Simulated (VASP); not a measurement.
# BeTe2 in VASP: a series of runs

BeTe2 is run at these levels: PBE; tasks: single point.

All numbers are computed with VASP 6.6.1; they aren't measurements. Logs are shortened: lines on timing, memory, paths and dates and some standing lists are left out, and cuts for length are marked.

## 1. The cell of the first run

It takes space group P4/mmm (No. 123, tetragonal). The conventional cell has a = 4.856 Å, b = 4.856 Å, c = 3.977 Å, α = 90.00°, β = 90.00°, γ = 90.00°. Be (site symmetry 4/mmm) has 4 Te at 2.43 Å within 3.2 Å. Te (site symmetry mmm) has 2 Be at 2.43 Å within 3.2 Å.

The cell was generated, and may not be a known phase.

## 2. Single point, PBE

Contents of INCAR:

```
SYSTEM = BeTe2
  PREC = Accurate
  ENCUT = 600
  EDIFF = 1E-6
  ISMEAR = 0
  SIGMA = 0.2
  LREAL = .False.
  LASPH = .True.
  NELM = 120
  ALGO = Normal
  ISIF = 2
  LWAVE = .False.
  LCHARG = .True.
  GGA = PE
  LELF = .True.
  LVHAR = .True.
  NBANDS = 14
  GGA_COMPAT = .False.
```

Contents of KPOINTS:

```
regular mesh
0
Gamma
  4 4 5
  0 0 0
```

Contents of POSCAR:

```
BeTe2
1.0
    4.8562286404      0.0000000000      0.0000000000
    0.0000000000      4.8562286404      0.0000000000
    0.0000000000      0.0000000000      3.9765978655
Be Te
1 2
Direct
    0.5000000000      0.5000000000      0.5000000000
    0.0000000000      0.5000000000      0.5000000000
    0.5000000000      0.0000000000      0.5000000000
```

Potentials or basis: VASP PAW PBE potentials, release 64 (Be, Te).

Launch:

```sh
cat potpaw_PBE.64/Be/POTCAR potpaw_PBE.64/Te/POTCAR > POTCAR
mpirun -np 1 vasp_std > vasp.out
```

OUTCAR:

```text
SYSTEM = BeTe2
   PREC = Accurate
   ENCUT = 600
   EDIFF = 1E-6
   ISMEAR = 0
   LREAL = .False.
   LASPH = .True.
   NELM = 120
   ISIF = 2
   GGA = PE

 ion  position               nearest neighbor table
   1  0.500  0.500  0.500-   2 2.43   3 2.43   3 2.43   2 2.43
   2  0.000  0.500  0.500-   1 2.43   1 2.43   3 3.43   3 3.43   3 3.43   3 3.43
   3  0.500  0.000  0.500-   1 2.43   1 2.43   2 3.43   2 3.43   2 3.43   2 3.43

  LATTYP: Found a simple tetragonal cell.
 ALAT       =     4.8562286404
 C/A-ratio  =     0.8188654530

  Lattice vectors:

 A1 = (   4.8562286404,   0.0000000000,   0.0000000000)
 A2 = (   0.0000000000,   4.8562286404,   0.0000000000)
 A3 = (   0.0000000000,   0.0000000000,   3.9765978655)

Analysis of symmetry for initial positions (statically):
=====================================================================
 Subroutine PRICEL returns:
 Original cell was already a primitive cell.

 Routine SETGRP: Setting up the symmetry group for a
 simple tetragonal supercell.

 Subroutine GETGRP returns: Found 16 space group operations
 (whereof 16 operations were pure point group operations)
 out of a pool of 16 trial point group operations.

The static configuration has the point symmetry D_4h.

Analysis of symmetry for dynamics (positions and initial velocities):
=====================================================================
 Subroutine PRICEL returns:
 Original cell was already a primitive cell.

 Routine SETGRP: Setting up the symmetry group for a
 simple tetragonal supercell.

 Subroutine GETGRP returns: Found 16 space group operations
 (whereof 16 operations were pure point group operations)
 out of a pool of 16 trial point group operations.

The dynamic configuration has the point symmetry D_4h.

 Subroutine INISYM returns: Found 16 space group operations
 (whereof 16 operations are pure point group operations),
 and found     1 'primitive' translations

----------------------------------------------------------------------------------------

                                     Primitive cell

  volume of cell :      93.7799

  direct lattice vectors                    reciprocal lattice vectors
     4.856228640  0.000000000  0.000000000     0.205921112  0.000000000  0.000000000
     0.000000000  4.856228640  0.000000000     0.000000000  0.205921112  0.000000000
     0.000000000  0.000000000  3.976597866     0.000000000  0.000000000  0.251471241

  length of vectors
     4.856228640  4.856228640  3.976597866     0.205921112  0.205921112  0.251471241

  position of ions in fractional coordinates (direct lattice)
     0.500000000  0.500000000  0.500000000
     0.000000000  0.500000000  0.500000000
     0.500000000  0.000000000  0.500000000

  ion indices of the primitive-cell ions
   primitive index   ion index
                 1           1
                 2           2
                 3           3

----------------------------------------------------------------------------------------

 KPOINTS: regular mesh

Automatic generation of k-mesh.
 Grid dimensions read from file:
 generate k-points for:    4    4    5

 Generating k-lattice:

  Cartesian coordinates                     Fractional coordinates (reciprocal lattice)
     0.051480278  0.000000000  0.000000000     0.250000000  0.000000000  0.000000000
     0.000000000  0.051480278  0.000000000     0.000000000  0.250000000  0.000000000
     0.000000000  0.000000000  0.050294248     0.000000000  0.000000000  0.200000000

  Length of vectors
     0.051480278  0.051480278  0.050294248

  Shift w.r.t. Gamma in fractional coordinates (k-lattice)
     0.000000000  0.000000000  0.000000000

 Subroutine IBZKPT returns following result:
 ===========================================

 Found     18 irreducible k-points:

 Following reciprocal coordinates:
            Coordinates               Weight
  0.000000  0.000000  0.000000      1.000000
  0.250000  0.000000  0.000000      4.000000
  0.500000  0.000000  0.000000      2.000000
  0.250000  0.250000  0.000000      4.000000
  0.500000  0.250000  0.000000      4.000000
  0.500000  0.500000  0.000000      1.000000
[... 10 lines left out ...]
  0.500000  0.250000  0.400000      8.000000
  0.500000  0.500000  0.400000      2.000000
   k-points           NKPTS =     18   k-points in BZ     NKDIM =     18   number of bands    NBANDS=     14
   number of dos      NEDOS =    301   number of ions     NIONS =      3
   total plane-waves  NPLWV =  51200
   dimension x,y,z NGX =    40 NGY =   40 NGZ =   32
   dimension x,y,z NGXF=    80 NGYF=   80 NGZF=   64
   ions per type =               1   2
   NGX,Y,Z   is equivalent  to a cutoff of  13.69, 13.69, 13.38 a.u.
   NGXF,Y,Z  is equivalent  to a cutoff of  27.39, 27.39, 26.76 a.u.
 SYSTEM =  BeTe2
   PREC   = accura    normal or accurate (medium, high low for compatibility)
   ISTART =      0    job   : 0-new  1-cont  2-samecut
   ICHARG =      2    charge: 1-file 2-atom 10-const
   ISPIN  =      1    spin polarized calculation?
   LNONCOLLINEAR =      F non collinear calculations
   LSORBIT =      F    spin-orbit coupling
   LASPH  =      T    aspherical Exc in radial PAW
   ENCUT  =  600.0 eV  44.10 Ry    6.64 a.u.   9.70  9.70  7.94*2*pi/ulx,y,z
   NELM   =    120;   NELMIN=  2; NELMDL= -5     # of ELM steps
   EDIFF  = 0.1E-05   stopping-criterion for ELM
   LREAL  =      F    real-space projection
   EDIFFG = 0.1E-04   stopping-criterion for IOM
   NSW    =      0    number of steps for IOM
   IBRION =     -1    ionic relax: 0-MD 1-quasi-New 2-CG
   NFREE  =      0    steps in history (QN), initial steepest desc. (CG)
   ISIF   =      2    stress and relaxation
   ISYM   =      2    0-nonsym 1-usesym 2-fastsym
   POTIM  = 0.5000    time-step for ionic-motion
   TEBEG  =    0.0;   TEEND  =   0.0 temperature during run
   PSTRESS=    0.0 pullay stress
   NELECT =      14.0000    total number of electrons
   NUPDOWN=      -1.0000    fix difference up-down
   EMIN   =  10.00;   EMAX   =-10.00  energy-range for DOS
   EFERMI =   0.00;   METHOD = LEGACY
   ISMEAR =     0;   SIGMA  =   0.20  broadening in eV -4-tet -1-fermi 0-gaus
   EFERMI_NEDOS =   21; number of points for ismear=-14 and -15
   IALGO  =     38    algorithm
   IMIX   =      4    mixing-type and parameters
     AMIX     =   0.40;   BMIX     =  1.00
     AMIX_MAG =   1.60;   BMIX_MAG =  1.00
  volume/ion in A,a.u.               =      31.26       210.95
  Fermi-wavevector in a.u.,A,eV,Ry     =   0.868455  1.641143 10.261716  0.754215
  Thomas-Fermi vector in A             =   1.987136
   LORBIT       =      0    0 simple, 1 ext, 2 COOP (PROOUT), +10 PAW based schemes
   GGA     = PE    functional components
   LHFCALC =     F    Hartree Fock is set to
   AEXX    =    0.0000 exact exchange contribution
   IVDW    =     0    specifies the selected vdW correction
   LEPSILON=     F    determine dielectric tensor
   LRPA    =     F    only Hartree local field effects (RPA)
 non-spin polarized calculation
 Gauss-broadening in eV      SIGMA  =   0.20
  energy-cutoff  :      600.00
  volume of cell :       93.78
 maximum number of plane-waves:      3160
 NGX is ok and might be reduce to    40

 number of electron      14.0000000 magnetization

 Free energy of the ion-electron system (eV)
  ---------------------------------------------------
  ext. energy  EPLUGINS =         0.00000000
  ---------------------------------------------------
  free energy    TOTEN  =        -8.74766653 eV

  energy without entropy =       -8.72689318  energy(sigma->0) =       -8.73727985

 E-fermi :   3.7235     XC(G=0):  -8.2605

 val. band max:        3.5954187426   @ k =   0.5000   0.2500   0.0000
 cond. band min:       3.8365047310   @ k =   0.0000   0.0000   0.0000
 fundamental gap:      0.2410859884
 Fermi energy:         3.7235155234

 k-point     1 :       0.0000    0.0000    0.0000
  band No.  band energies     occupation
      1      -8.5741      2.00000
      2      -5.7994      2.00000
      3      -0.9480      2.00000
      4      -0.9480      2.00000
      5       2.3811      2.00000
      6       3.8365      0.42432
      7       4.0895      0.00965
      8       4.0895      0.00965
      9       5.0167      0.00000
     10       7.7022      0.00000
     11       9.4483      0.00000
     12       9.4519      0.00000
     13       9.6078      0.00000
     14      12.5405      0.00000

 k-point     2 :       0.2500    0.0000    0.0000
  band No.  band energies     occupation
      1      -8.2892      2.00000
      2      -6.4079      2.00000
      3      -0.6648      2.00000
      4      -0.5095      2.00000
      5       2.6928      2.00000
      6       3.0673      2.00000
      7       3.0757      2.00000
      8       4.6104      0.00000
      9       5.0808      0.00000
     10       8.1154      0.00000
     11       8.8191      0.00000
     12      10.9641      0.00000
     13      11.0714      0.00000
     14      11.2148      0.00000

 k-point     3 :       0.5000    0.0000    0.0000
  band No.  band energies     occupation
      1      -7.5387      2.00000
      2      -7.4317      2.00000
      3      -0.2581      2.00000
      4      -0.0089      2.00000
      5       2.1445      2.00000
      6       2.2629      2.00000
      7       3.3329      1.99426
      8       3.8470      0.38274
      9       7.3706      0.00000
     10       8.2681      0.00000
     11       8.4946      0.00000
     12       9.3430      0.00000
     13       9.8892      0.00000
     14      13.2450      0.00000
[... 222 lines left out ...]
 k-point    17 :       0.5000    0.2500    0.4000
  band No.  band energies     occupation
      1      -7.0808      2.00000
      2      -7.0283      2.00000
      3      -1.8112      2.00000
      4       0.6939      2.00000
      5       1.1749      2.00000
      6       1.4819      2.00000
      7       2.9528      2.00000
      8       4.9191      0.00000
      9       5.0171      0.00000
     10       8.0610      0.00000
     11       8.3492      0.00000
     12       9.0219      0.00000
     13      11.9306      0.00000
     14      12.7950      0.00000

 k-point    18 :       0.5000    0.5000    0.4000
  band No.  band energies     occupation
      1      -6.9476      2.00000
      2      -6.9476      2.00000
      3      -2.5856      2.00000
      4      -0.0373      2.00000
      5       1.5884      2.00000
      6       1.5884      2.00000
      7       3.9732      0.07747
      8       5.1134      0.00000
      9       6.2706      0.00000
     10       7.5545      0.00000
     11       8.0125      0.00000
     12       8.0125      0.00000
     13      11.7924      0.00000
     14      13.3995      0.00000

------------------------ aborting loop because EDIFF is reached ----------------------------------------

  FORCE on cell =-STRESS in cart. coord.  units (eV):
  Direction    XX          YY          ZZ          XY          YZ          ZX
  --------------------------------------------------------------------------------------
  -------------------------------------------------------------------------------------
  Total        0.4428470      0.4428470     -0.1207171      0.0000000      0.0000000     -0.0000000
  in kB        7.5657909      7.5657909     -2.0623840      0.0000000      0.0000000     -0.0000000
  external PRESSURE =       4.3563992 kB  Pullay stress =       0.0000000 kB

 VOLUME and BASIS-vectors are now :
 -----------------------------------------------------------------------------
  energy-cutoff  :      600.00
  volume of cell :       93.78
      direct lattice vectors                 reciprocal lattice vectors
     4.856228640  0.000000000  0.000000000     0.205921112  0.000000000  0.000000000
     0.000000000  4.856228640  0.000000000     0.000000000  0.205921112  0.000000000
     0.000000000  0.000000000  3.976597866     0.000000000  0.000000000  0.251471241

 POSITION                                       TOTAL-FORCE (eV/Angst)
 -----------------------------------------------------------------------------------
      2.42811      2.42811      1.98830         0.000000      0.000000      0.000000
      0.00000      2.42811      1.98830         0.000000      0.000000      0.000000
      2.42811      0.00000      1.98830         0.000000      0.000000      0.000000
 -----------------------------------------------------------------------------------
    total drift:                                0.000000      0.000000     -0.000000

  FREE ENERGIE OF THE ION-ELECTRON SYSTEM (eV)
  ---------------------------------------------------
  free  energy   TOTEN  =        -8.7476665267 eV

  energy  without entropy=       -8.7268931781  energy(sigma->0) =       -8.73727985
```

Wall time 29 s (1 thread of Intel Xeon 8481C, shared host); peak memory 0.23 GiB.

What came out:

* Free energy: -8.7477 eV
* Pressure: 0.4 GPa
* Band gap on the k mesh: zero (bands 7 and 8 overlap by 2.29 eV)

Caveat: spin-orbit coupling is left out, which moves the levels of the heavy elements; this functional lacks dispersion, which binds layers or chains, so the pressure and a relaxed spacing across them are unreliable.

## 3. Single point, PBE

This run uses another cell than the first one, of 34.20 Å³/atom.

Contents of INCAR:

```
  ALGO = Normal
  EDIFF = 1E-6
  ENCUT = 600
  GGA = PE
  GGA_COMPAT = F
  ISIF = 2
  ISMEAR = 0
  LASPH = T
  LCHARG = F
  LREAL = F
  LWAVE = F
  NBANDS = 14
  NELM = 120
  PREC = Accurate
  SIGMA = 0.2
```

Contents of KPOINTS:

```
k-points
0
Gamma
  6 6 3
```

Contents of POSCAR:

```
BeTe2
1.0
    3.4328910419      0.0000000000      0.0000000000
    0.0000000000      3.4328910419      0.0000000000
    0.0000000000      0.0000000000      8.7062556189
Be Te
1 2
Direct
    0.5000000000      0.5000000000      0.0931184614
    0.5000000000      0.5000000000      0.8371545297
    0.5000000000      0.5000000000      0.3491190089
```

Potentials or basis: VASP PAW PBE potentials, release 64 (Be, Te).

Launch:

```sh
cat potpaw_PBE.64/Be/POTCAR potpaw_PBE.64/Te/POTCAR > POTCAR
mpirun -np 1 vasp_std > vasp.out
```

It took 28 s on 1 thread of Intel Xeon 8481C, shared host; peak memory 0.24 GiB.

It converged, with:

| Quantity | Value |
| --- | --- |
| Free energy | -9.1070 eV |
| Pressure | 0.3 GPa |
| Largest force | 0.057 eV/Å |
| Band gap on the k mesh | zero (bands 7 and 8 overlap by 3.46 eV) |

Forces in eV/Å, atoms in the order of the input:
```
Be   0.000  0.000  0.003
Te   0.000  0.000 -0.057
Te   0.000  0.000  0.054
```

Stress tensor (GPa, compression positive):
```
0.02 0.00 0.00
0.00 0.02 0.00
0.00 0.00 0.80
```

Levels at points of the mesh, in eV from the Fermi level:
```csv
k point,band 4,band 5,band 6,band 7,band 8,band 9,band 10,band 11
"(0.00, 0.00, 0.00)",-3.15,0.73,0.73,1.33,1.33,1.45,5.56,5.56
"(0.50, 0.00, 0.00)",-3.93,-3.83,-2.29,0.41,1.59,2.20,3.48,6.05
"(0.50, 0.50, 0.00)",-3.41,-2.84,-2.84,-2.61,-1.50,1.73,1.73,3.06
```

Caveat: spin-orbit coupling is left out, which moves the levels of the heavy elements.

The gap in the log of VASP goes by the Fermi energy; the results here count the filled bands.